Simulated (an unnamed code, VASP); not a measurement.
**Two plane-wave programs on BF**

```
B F
1.0
     3.13574    0.00000    0.00000
     0.00000    3.54988    4.51027
     0.00000   -3.54988    4.51027
B F
4 4
Direct
  0.50000 0.76880 0.36365
  0.50000 0.36365 0.76880
  0.00000 0.89837 0.32961
  0.00000 0.32961 0.89837
  0.00000 0.48363 0.06015
  0.00000 0.06015 0.48363
  0.50000 0.51079 0.51079
  0.00000 0.05714 0.05714
```

Alike in both runs: functional PBE; k mesh 10 × 6 × 6; occupations gaussian, width 0.02 eV; no spin polarisation.

The unnamed code relaxed the structure, and its values are those at the end. VASP's run is a single point on that final structure, the one shown.

|  | VASP | unnamed code |
| --- | --- | --- |
| version | VASP 6.6.1 | unnamed code |
| potentials or method | VASP PAW PBE potentials, release 64 (B, F) | scalar-relativistic, plane waves, PAW |
| plane-wave cutoff (eV) | 520 | 420 |
| valence electrons in the cell | 40 | 40 |

```csv
,VASP,unnamed code,unnamed code less VASP
gap on the k mesh at the Fermi level (eV),0.64,0.63,-0.005
least direct gap on the mesh (eV),0.74,0.74,-0.005
pressure (GPa),0.1,0.0,-0.11
rms of the force components (eV/Å),0.079,0.004,-0.0750
```

Cost of the runs:

- unnamed code: 128 s of wall time on 1 thread of an Intel Xeon Platinum 8375C (Ice Lake), started by `dft run input.yaml --threads 1 --pin off --max-ram 2560MiB --backend cpu --events-out ev --progress --plain --runs-dir out`.

Each time is that of a single run on a host shared with other jobs, which can slow it. The unnamed code's time covers its whole relaxation, of 7 steps. The unnamed code was a development build. These times show the scale of the cost.
